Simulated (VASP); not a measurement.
# Hf3SiO8 (I4/mmm) in VASP: a series of runs

Runs on Hf3SiO8. Level: PBE. Tasks: single point.

All numbers are computed with VASP 6.6.1; they aren't measurements. Logs are shortened: lines on timing, memory, paths and dates and some standing lists are left out, and cuts for length are marked.

### 1 The cell of the first run

The structure is tetragonal, space group I4/mmm (No. 139). The conventional cell has a = 5.273 Å, b = 5.273 Å, c = 10.546 Å, α = 90.00°, β = 90.00°, γ = 90.00°. Hf (site symmetry -4m2) has 8 O at 2.28 Å within 3.0 Å. Hf (site symmetry 4/mmm) has 8 O at 2.28 Å within 3.0 Å. Within 3.0 Å of Si (site symmetry 4/mmm) lie 8 O at 2.28 Å. Within 3.0 Å of O (site symmetry m) lie 3 Hf at 2.28 Å and 1 Si at 2.28 Å and 6 O at 2.64 Å.

### 2 Single point, PBE

INCAR reads:

```
ALGO = Normal ; EDIFF = 1E-6
ENCUT = 520 ; GGA = PE
ISIF = 2 ; ISMEAR = 0
LASPH = True ; LCHARG = False
LREAL = False ; LWAVE = False
NBANDS = 53 ; NELM = 80
PREC = Accurate ; SIGMA = 0.1
```

KPOINTS reads:

```
k-points
0
Gamma
  6 6 6
```

POSCAR reads:

```
Hf3SiO8
1.0
   -2.6365257000      2.6365257000      5.2730514100
    2.6365257000     -2.6365257000      5.2730514100
    2.6365257000      2.6365257000     -5.2730514100
Hf Si O
3 1 8
Direct
    0.7500000000      0.2500000000      0.5000000000
    0.5000000000      0.5000000000      0.0000000000
    0.2500000000      0.7500000000      0.5000000000
    0.0000000000      0.0000000000      0.0000000000
    0.3750000000      0.3750000000      0.5000000000
    0.1250000000      0.6250000000      0.0000000000
    0.8750000000      0.8750000000      0.5000000000
    0.6250000000      0.1250000000      0.0000000000
    0.6250000000      0.6250000000      0.5000000000
    0.3750000000      0.8750000000      0.0000000000
    0.1250000000      0.1250000000      0.5000000000
    0.8750000000      0.3750000000      0.0000000000
```

Potentials or basis: VASP PAW PBE potentials, release 64 (Hf_pv, Si, O).

On the command line:

```sh
$ cat potpaw_PBE.64/Hf_pv/POTCAR potpaw_PBE.64/Si/POTCAR potpaw_PBE.64/O/POTCAR > POTCAR
$ mpirun -np 1 vasp_std > vasp.out
```

OUTCAR:

```text
EDIFF = 1E-6
   ENCUT = 520
   GGA = PE
   ISIF = 2
   ISMEAR = 0
   LASPH = True
   LREAL = False
   NELM = 80
   PREC = Accurate

 ion  position               nearest neighbor table
   1  0.750  0.250  0.500-   5 2.28   6 2.28   7 2.28   9 2.28  11 2.28  12 2.28   8 2.28  10 2.28
                             3 3.73   3 3.73   3 3.73   3 3.73   2 3.73   2 3.73   2 3.73   2 3.73
   2  0.500  0.500  0.000-   6 2.28   7 2.28   8 2.28   9 2.28  10 2.28  12 2.28   5 2.28  11 2.28
                             3 3.73   1 3.73   1 3.73   3 3.73   1 3.73   3 3.73   3 3.73   1 3.73
   3  0.250  0.750  0.500-   5 2.28   7 2.28   8 2.28   9 2.28  10 2.28  11 2.28   6 2.28  12 2.28
                             1 3.73   1 3.73   1 3.73   1 3.73   2 3.73   2 3.73   2 3.73   2 3.73
   4  0.000  0.000  0.000-   5 2.28   6 2.28   8 2.28  10 2.28  11 2.28  12 2.28   7 2.28   9 2.28

   5  0.375  0.375  0.500-   1 2.28   2 2.28   3 2.28   4 2.28
   6  0.125  0.625  0.000-   2 2.28   3 2.28   4 2.28   1 2.28
   7  0.875  0.875  0.500-   1 2.28   3 2.28   4 2.28   2 2.28
   8  0.625  0.125  0.000-   1 2.28   2 2.28   4 2.28   3 2.28
   9  0.625  0.625  0.500-   1 2.28   3 2.28   4 2.28   2 2.28
  10  0.375  0.875  0.000-   1 2.28   2 2.28   4 2.28   3 2.28
  11  0.125  0.125  0.500-   1 2.28   2 2.28   3 2.28   4 2.28
  12  0.875  0.375  0.000-   2 2.28   3 2.28   4 2.28   1 2.28

  LATTYP: Found a body centered tetragonal cell.
 ALAT       =     5.2730514000
 C/A-ratio  =     2.0000000038

  Lattice vectors:

 A1 = (  -2.6365257000,   2.6365257000,   5.2730514100)
 A2 = (   2.6365257000,  -2.6365257000,   5.2730514100)
 A3 = (   2.6365257000,   2.6365257000,  -5.2730514100)

Analysis of symmetry for initial positions (statically):
=====================================================================
 Subroutine PRICEL returns:
 Original cell was already a primitive cell.

 Routine SETGRP: Setting up the symmetry group for a
 body centered tetragonal supercell.

 Subroutine GETGRP returns: Found 16 space group operations
 (whereof 16 operations were pure point group operations)
 out of a pool of 16 trial point group operations.

The static configuration has the point symmetry D_4h.

Analysis of symmetry for dynamics (positions and initial velocities):
=====================================================================
 Subroutine PRICEL returns:
 Original cell was already a primitive cell.

 Routine SETGRP: Setting up the symmetry group for a
 body centered tetragonal supercell.

 Subroutine GETGRP returns: Found 16 space group operations
 (whereof 16 operations were pure point group operations)
 out of a pool of 16 trial point group operations.

The dynamic configuration has the point symmetry D_4h.

 Subroutine INISYM returns: Found 16 space group operations
 (whereof 16 operations are pure point group operations),
 and found     1 'primitive' translations

----------------------------------------------------------------------------------------

                                     Primitive cell

  volume of cell :     146.6176

  direct lattice vectors                    reciprocal lattice vectors
    -2.636525700  2.636525700  5.273051410     0.000000000  0.189643515  0.094821757
     2.636525700 -2.636525700  5.273051410     0.189643515  0.000000000  0.094821757
     2.636525700  2.636525700 -5.273051410     0.189643515  0.189643515  0.000000000

  length of vectors
     6.458142667  6.458142667  6.458142667     0.212027895  0.212027895  0.268196430

  position of ions in fractional coordinates (direct lattice)
     0.750000000  0.250000000  0.500000000
     0.500000000  0.500000000  0.000000000
     0.250000000  0.750000000  0.500000000
     0.000000000  0.000000000  0.000000000
     0.375000000  0.375000000  0.500000000
     0.125000000  0.625000000  0.000000000
     0.875000000  0.875000000  0.500000000
     0.625000000  0.125000000  0.000000000
     0.625000000  0.625000000  0.500000000
     0.375000000  0.875000000  0.000000000
     0.125000000  0.125000000  0.500000000
     0.875000000  0.375000000  0.000000000

  ion indices of the primitive-cell ions
   primitive index   ion index
                 1           1
                 2           2
                 3           3
                 4           4
                 5           5
                 6           6
                 7           7
                 8           8
                 9           9
                10          10
                11          11
                12          12

----------------------------------------------------------------------------------------

 KPOINTS: k-points

Automatic generation of k-mesh.
 Grid dimensions read from file:
 generate k-points for:    6    6    6

 Generating k-lattice:

  Cartesian coordinates                     Fractional coordinates (reciprocal lattice)
     0.000000000  0.031607252  0.015803626     0.166666667  0.000000000 -0.000000000
     0.031607252  0.000000000  0.015803626     0.000000000  0.166666667 -0.000000000
     0.031607252  0.031607252  0.000000000     0.000000000  0.000000000  0.166666667

  Length of vectors
     0.035337982  0.035337982  0.044699405

  Shift w.r.t. Gamma in fractional coordinates (k-lattice)
     0.000000000  0.000000000  0.000000000

 Subroutine IBZKPT returns following result:
 ===========================================

 Found     30 irreducible k-points:

 Following reciprocal coordinates:
            Coordinates               Weight
  0.000000  0.000000  0.000000      1.000000
  0.166667  0.000000  0.000000      8.000000
  0.333333  0.000000  0.000000      8.000000
  0.500000 -0.000000  0.000000      4.000000
  0.166667  0.166667  0.000000      8.000000
  0.333333  0.166667  0.000000     16.000000
[... 16 lines left out ...]
 -0.333333 -0.333333  0.166667      8.000000
 -0.166667 -0.333333  0.166667      8.000000
 [... further k-points ...]
   k-points           NKPTS =     30   k-points in BZ     NKDIM =     30   number of bands    NBANDS=     53
   number of dos      NEDOS =    301   number of ions     NIONS =     12
   total plane-waves  NPLWV = 110592
   dimension x,y,z NGX =    48 NGY =   48 NGZ =   48
   dimension x,y,z NGXF=    96 NGYF=   96 NGZF=   96
   ions per type =               3   1   8
   NGX,Y,Z   is equivalent  to a cutoff of  12.36, 12.36, 12.36 a.u.
   NGXF,Y,Z  is equivalent  to a cutoff of  24.71, 24.71, 24.71 a.u.
 SYSTEM =  unknown system
   PREC   = accura    normal or accurate (medium, high low for compatibility)
   ISTART =      0    job   : 0-new  1-cont  2-samecut
   ICHARG =      2    charge: 1-file 2-atom 10-const
   ISPIN  =      1    spin polarized calculation?
   LNONCOLLINEAR =      F non collinear calculations
   LSORBIT =      F    spin-orbit coupling
   LASPH  =      T    aspherical Exc in radial PAW
   ENCUT  =  520.0 eV  38.22 Ry    6.18 a.u.  12.01 12.01 12.01*2*pi/ulx,y,z
   NELM   =     80;   NELMIN=  2; NELMDL= -5     # of ELM steps
   EDIFF  = 0.1E-05   stopping-criterion for ELM
   LREAL  =      F    real-space projection
   EDIFFG = 0.1E-04   stopping-criterion for IOM
   NSW    =      0    number of steps for IOM
   IBRION =     -1    ionic relax: 0-MD 1-quasi-New 2-CG
   NFREE  =      0    steps in history (QN), initial steepest desc. (CG)
   ISIF   =      2    stress and relaxation
   ISYM   =      2    0-nonsym 1-usesym 2-fastsym
   POTIM  = 0.5000    time-step for ionic-motion
   TEBEG  =    0.0;   TEEND  =   0.0 temperature during run
   PSTRESS=    0.0 pullay stress
   NELECT =      82.0000    total number of electrons
   NUPDOWN=      -1.0000    fix difference up-down
   EMIN   =  10.00;   EMAX   =-10.00  energy-range for DOS
   EFERMI =   0.00;   METHOD = LEGACY
   ISMEAR =     0;   SIGMA  =   0.10  broadening in eV -4-tet -1-fermi 0-gaus
   EFERMI_NEDOS =   21; number of points for ismear=-14 and -15
   IALGO  =     38    algorithm
   IMIX   =      4    mixing-type and parameters
     AMIX     =   0.40;   BMIX     =  1.00
     AMIX_MAG =   1.60;   BMIX_MAG =  1.00
  volume/ion in A,a.u.               =      12.22        82.45
  Fermi-wavevector in a.u.,A,eV,Ry     =   1.348810  2.548881 24.752922  1.819288
  Thomas-Fermi vector in A             =   2.476448
   LORBIT       =      0    0 simple, 1 ext, 2 COOP (PROOUT), +10 PAW based schemes
   GGA     = PE    functional components
   LHFCALC =     F    Hartree Fock is set to
   AEXX    =    0.0000 exact exchange contribution
   IVDW    =     0    specifies the selected vdW correction
   LEPSILON=     F    determine dielectric tensor
   LRPA    =     F    only Hartree local field effects (RPA)
 non-spin polarized calculation
 Gauss-broadening in eV      SIGMA  =   0.10
  energy-cutoff  :      520.00
  volume of cell :      146.62
 maximum number of plane-waves:      3966
   NGX = 25   NGY = 25   NGZ = 25

 number of electron      81.9999983 magnetization

 Free energy of the ion-electron system (eV)
  ---------------------------------------------------
  ext. energy  EPLUGINS =         0.00000000
  ---------------------------------------------------
  free energy    TOTEN  =      -106.94199554 eV

  energy without entropy =     -106.93778335  energy(sigma->0) =     -106.93988944

 E-fermi :   3.4357     XC(G=0): -10.9735

 val. band max:        3.4274651231   @ k =   0.0000   0.0000   0.0000
 cond. band min:       3.4434334272   @ k =   0.5000   0.5000   0.5000
 fundamental gap:      0.0159683041
 Fermi energy:         3.4356954853

 k-point     1 :       0.0000    0.0000    0.0000
  band No.  band energies     occupation
      1     -27.0980      2.00000
      2     -27.0407      2.00000
      3     -27.0407      2.00000
      4     -26.9853      2.00000
      5     -26.9853      2.00000
      6     -26.9210      2.00000
[... 45 lines left out ...]
     52       9.8565      0.00000
     53       9.9445      0.00000

 k-point     2 :       0.1667    0.0000    0.0000
  band No.  band energies     occupation
      1     -27.0946      2.00000
      2     -27.0371      2.00000
      3     -27.0337      2.00000
      4     -26.9854      2.00000
      5     -26.9827      2.00000
      6     -26.9221      2.00000
[... 45 lines left out ...]
     52       9.6476      0.00000
     53       9.9536      0.00000

 k-point     3 :       0.3333    0.0000    0.0000
  band No.  band energies     occupation
      1     -27.0826      2.00000
      2     -27.0280      2.00000
      3     -27.0266      2.00000
      4     -26.9779      2.00000
      5     -26.9751      2.00000
      6     -26.9481      2.00000
[... 45 lines left out ...]
     52       9.8912      0.00000
     53      10.0308      0.00000
[... 1065 lines left out ...]
 k-point    23 :      -0.3333   -0.3333    0.1667
  band No.  band energies     occupation
      1     -27.0755      2.00000
      2     -27.0585      2.00000
      3     -27.0456      2.00000
      4     -26.9703      2.00000
      5     -26.9500      2.00000
      6     -26.9446      2.00000
[... 45 lines left out ...]
     52       9.7846      0.00000
     53       9.8935      0.00000

 k-point    24 :      -0.1667   -0.3333    0.1667
  band No.  band energies     occupation
      1     -27.0753      2.00000
      2     -27.0579      2.00000
      3     -27.0555      2.00000
      4     -26.9601      2.00000
      5     -26.9586      2.00000
      6     -26.9402      2.00000
[... 45 lines left out ...]
     52       9.8802      0.00000
     53      10.0050      0.00000

 [... further k-points ...]

------------------------ aborting loop because EDIFF is reached ----------------------------------------

  FORCE on cell =-STRESS in cart. coord.  units (eV):
  Direction    XX          YY          ZZ          XY          YZ          ZX
  --------------------------------------------------------------------------------------
  -------------------------------------------------------------------------------------
  Total      -24.8119876    -24.8119876    -24.9456424      0.0000000     -0.0000000     -0.0000000
  in kB     -271.1353373   -271.1353373   -272.5958620      0.0000000     -0.0000000     -0.0000000
  external PRESSURE =    -271.6221789 kB  Pullay stress =       0.0000000 kB

 VOLUME and BASIS-vectors are now :
 -----------------------------------------------------------------------------
  energy-cutoff  :      520.00
  volume of cell :      146.62
      direct lattice vectors                 reciprocal lattice vectors
    -2.636525700  2.636525700  5.273051410     0.000000000  0.189643515  0.094821757
     2.636525700 -2.636525700  5.273051410     0.189643515  0.000000000  0.094821757
     2.636525700  2.636525700 -5.273051410     0.189643515  0.189643515  0.000000000

 POSITION                                       TOTAL-FORCE (eV/Angst)
 -----------------------------------------------------------------------------------
      0.00000      2.63653      2.63653        -0.000000     -0.000000      0.000000
      0.00000      0.00000      5.27305        -0.000000     -0.000000      0.000000
      2.63653      0.00000      2.63653        -0.000000     -0.000000      0.000000
      0.00000      0.00000      0.00000        -0.000000     -0.000000      0.000000
      1.31826      1.31826      1.31826        -0.350702     -0.350702     -0.232157
      1.31826     -1.31826      3.95479         0.350702     -0.350702      0.232157
      1.31826      1.31826      6.59131         0.350702      0.350702     -0.232157
     -1.31826      1.31826      3.95479        -0.350702      0.350702      0.232157
      1.31826      1.31826      3.95479         0.350702      0.350702      0.232157
      1.31826     -1.31826      6.59131         0.350702     -0.350702     -0.232157
      1.31826      1.31826     -1.31826        -0.350702     -0.350702      0.232157
     -1.31826      1.31826      6.59131        -0.350702      0.350702     -0.232157
 -----------------------------------------------------------------------------------
    total drift:                                0.000000      0.000000      0.000000

  FREE ENERGIE OF THE ION-ELECTRON SYSTEM (eV)
  ---------------------------------------------------
  free  energy   TOTEN  =      -106.9419955395 eV

  energy  without entropy=     -106.9377833457  energy(sigma->0) =     -106.93988944
```

It took 8.8 min on 1 thread of AMD EPYC 7R43 (Zen 3), shared host; peak memory 0.38 GiB.

Results:

- Free energy: -106.9420 eV
- Pressure: -27.2 GPa
- Largest force: 0.548 eV/Å
- Band gap on the k mesh: zero (filled and empty bands touch)

Forces on the atoms (eV/Å):
```
Hf   0.000  0.000  0.000
Hf   0.000  0.000  0.000
Hf   0.000  0.000  0.000
Si   0.000  0.000  0.000
O   -0.351 -0.351 -0.232
O    0.351 -0.351  0.232
O    0.351  0.351 -0.232
O   -0.351  0.351  0.232
O    0.351  0.351  0.232
O    0.351 -0.351 -0.232
O   -0.351 -0.351  0.232
O   -0.351  0.351 -0.232
```

Stress tensor (GPa, compression positive):
```
-27.11   0.00   0.00
  0.00 -27.11   0.00
  0.00   0.00 -27.26
```

Caveat: the cell stands under tension; spin-orbit coupling is left out, which moves the levels of the heavy elements.

### 3 Single point, PBE

This run uses another cell than the first one, of 10.36 Å³/atom.

INCAR reads:

```
  PREC = Accurate
  ENCUT = 520
  EDIFF = 1E-6
  ISMEAR = 0
  SIGMA = 0.1
  LREAL = False
  LASPH = True
  NELM = 100
  ALGO = Normal
  ISIF = 2
  LWAVE = False
  LCHARG = True
  GGA = PE
  LELF = True
  LVHAR = True
  NBANDS = 53
```

KPOINTS reads:

```
regular mesh
0
Gamma
  6 6 6
```

POSCAR reads:

```
Hf3SiO8
1.0
   -2.4976177267      2.4976177267      4.9801456855
    2.4976177267     -2.4976177267      4.9801456855
    2.4976177267      2.4976177267     -4.9801456855
Hf Si O
3 1 8
Direct
    0.7500000000      0.2500000000      0.5000000000
    0.5000000000      0.5000000000      0.0000000000
    0.2500000000      0.7500000000      0.5000000000
    0.0000000000      0.0000000000      0.0000000000
    0.3599427886      0.3599427886      0.4784685586
    0.1185257700      0.6400572114      0.0000000000
    0.8814742300      0.8814742300      0.5215314414
    0.6400572114      0.1185257700      0.0000000000
    0.6400572114      0.6400572114      0.5215314414
    0.3599427886      0.8814742300      0.0000000000
    0.1185257700      0.1185257700      0.4784685586
    0.8814742300      0.3599427886      0.0000000000
```

Potentials or basis: VASP PAW PBE potentials, release 64 (Hf_pv, Si, O).

On the command line:

```sh
$ cat potpaw_PBE.64/Hf_pv/POTCAR potpaw_PBE.64/Si/POTCAR potpaw_PBE.64/O/POTCAR > POTCAR
$ mpirun -np 1 vasp_std > vasp.out
```

Wall time 7.8 min (1 thread of AMD EPYC 7R43 (Zen 3), shared host); peak memory 0.37 GiB.

The run converged. Its results:

```
Free energy            : -109.5250 eV
Pressure               : -2.8 GPa
Largest force          : 0.138 eV/Å
Band gap on the k mesh : 0.38 eV
```

Forces on the atoms (eV/Å):
```
Hf   0.000  0.000  0.000
Hf   0.000  0.000  0.000
Hf   0.000  0.000  0.000
Si   0.000  0.000  0.000
O    0.078  0.078  0.082
O   -0.078  0.078 -0.082
O   -0.078 -0.078  0.082
O    0.078 -0.078 -0.082
O   -0.078 -0.078 -0.082
O   -0.078  0.078  0.082
O    0.078  0.078 -0.082
O    0.078 -0.078  0.082
```

Stress tensor (GPa, compression positive):
```
-2.86  0.00  0.00
 0.00 -2.86  0.00
 0.00  0.00 -2.73
```

Levels at points of the mesh, in eV from the valence-band top:
| k point | band 38 | band 39 | band 40 | band 41 | band 42 | band 43 | band 44 | band 45 |
| --- | --- | --- | --- | --- | --- | --- | --- | --- |
| (0.00, 0.00, 0.00) | -0.83 | -0.26 | -0.23 | -0.01 | 1.19 | 3.55 | 3.81 | 3.88 |
| (0.50, 0.00, 0.00) | -0.89 | -0.74 | -0.66 | -0.54 | 2.97 | 3.31 | 4.40 | 4.60 |
| (0.50, 0.50, 0.00) | -1.94 | -1.85 | -0.93 | -0.53 | 4.17 | 4.39 | 4.49 | 4.64 |
| (0.50, 0.50, 0.50) | -0.65 | -0.65 | -0.04 | 0.00 | 0.38 | 4.02 | 4.19 | 4.52 |

Caveat: semilocal functionals underestimate gaps, and a narrow one can read as zero; spin-orbit coupling is left out, which moves the levels of the heavy elements. A k mesh can miss the band edges.
